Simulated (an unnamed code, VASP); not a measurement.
# Si2Ge3: VASP beside the unnamed code

```
CELL_PARAMETERS angstrom
3.67490 0.00000 0.00000
-1.83745 3.18256 0.00000
0.00000 0.00000 16.59023
ATOMIC_POSITIONS crystal
Si 0.33333 0.66667 0.63639
Si 0.66667 0.33333 0.35039
Si 0.66667 0.33333 0.56124
Si 0.66667 0.33333 0.95180
Ge 0.33333 0.66667 0.04066
Ge 0.33333 0.66667 0.26122
Ge 0.33333 0.66667 0.44290
Ge 0.33333 0.66667 0.86441
Ge 0.66667 0.33333 0.15818
Ge 0.66667 0.33333 0.73282
```

Alike in both runs: functional PBE; k mesh 12 × 12 × 4; occupations gaussian, width 0.1 eV; no spin polarisation.

The unnamed code relaxed the structure, and its values are those at the end. VASP's run is a single point on that final structure, the one shown.

|  | VASP | unnamed code |
| --- | --- | --- |
| version | VASP 6.6.1 | unnamed code |
| potentials or method | VASP PAW PBE potentials, release 64 (Si, Ge_d) | scalar-relativistic, plane waves, PAW |
| plane-wave cutoff (eV) | 520 | 420 |
| valence electrons in the cell | 100 | 100 |

|  | VASP | unnamed code | unnamed code less VASP |
| --- | --- | --- | --- |
| gap on the k mesh at the Fermi level (eV) | none | none | - |
| pressure (GPa) | -0.2 | 0.0 | +0.16 |

A gap of «none» marks a metal or a gap that the smearing closes. With one functional, cell and mesh, what is left measures potentials, basis and numerics.

How long it took:

|  | VASP | unnamed code |
| --- | --- | --- |
| wall time | not given | 11 min |
| run on | 1 core | 1 thread |
| processor | AMD EPYC 9R45 (Zen 5) | Arm Neoverse V1 |
| launch command | `mpirun -np 1 vasp_std > vasp.out` | `dft run input.yaml --threads 1 --pin off --max-ram 2560MiB --backend cpu --events-out ev --progress --plain --runs-dir out` |

Each run was timed once on a shared host, so it is rough. The unnamed code's time covers its whole relaxation, of 7 steps. The unnamed code was a development build. These times show the scale of the cost.
